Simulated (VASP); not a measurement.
Set up this calculation in VASP 6.6.1, as the native input.

```
Task                   : single point
Functional             : PBE
Potentials or basis    : VASP PAW PBE potentials, release 64 (Ba_sv, Os)
Cutoff                 : 600 eV
k mesh                 : 8 × 8 × 8
Occupations            : gaussian, width 0.05 eV
Spin                   : no spin polarisation
Dipole correction      : no
Further INCAR settings : ALGO = Normal; EDIFF = 1e-06; NBANDS = 16
```

The structure of BaOs lies in POSCAR:

```
BaOs
1.0
    3.7816833726      0.0000000000      0.0000000000
    0.0000000000      3.7816833726      0.0000000000
    0.0000000000      0.0000000000      3.7816833726
Ba Os
1 1
Direct
    0.0000000000      0.0000000000      0.0000000000
    0.5000000000      0.5000000000      0.5000000000
```

The input as run:

INCAR

```
SYSTEM = BaOs
PREC = Accurate
ENCUT = 600
EDIFF = 1E-6
ISMEAR = 0
SIGMA = 0.05
LREAL = .FALSE.
LASPH = .TRUE.
NELM = 120
ALGO = Normal
ISIF = 2
LWAVE = .FALSE.
LCHARG = .FALSE.
GGA = PE
NBANDS = 16
GGA_COMPAT = .FALSE.
```

KPOINTS

```
regular mesh
0
G
  8 8 8
  0 0 0
```

Potentials or basis: VASP PAW PBE potentials, release 64 (Ba_sv, Os).

Run with:

```console
$ cat potpaw_PBE.64/Ba_sv/POTCAR potpaw_PBE.64/Os/POTCAR > POTCAR
$ mpirun -np 1 vasp_std > vasp.out
```

Results of the run:

| Item | Value |
| --- | --- |
| Pressure | -0.5 GPa |
| Band gap on the k mesh | zero (bands 9 and 10 overlap by 1.14 eV) |

Caveat: spin-orbit coupling is left out, which moves the levels of the heavy elements.

Wall time 27 s on 1 thread of Intel(R) Xeon(R) Processor (Emerald Rapids), with other jobs on the host, peak memory 0.19 GiB.
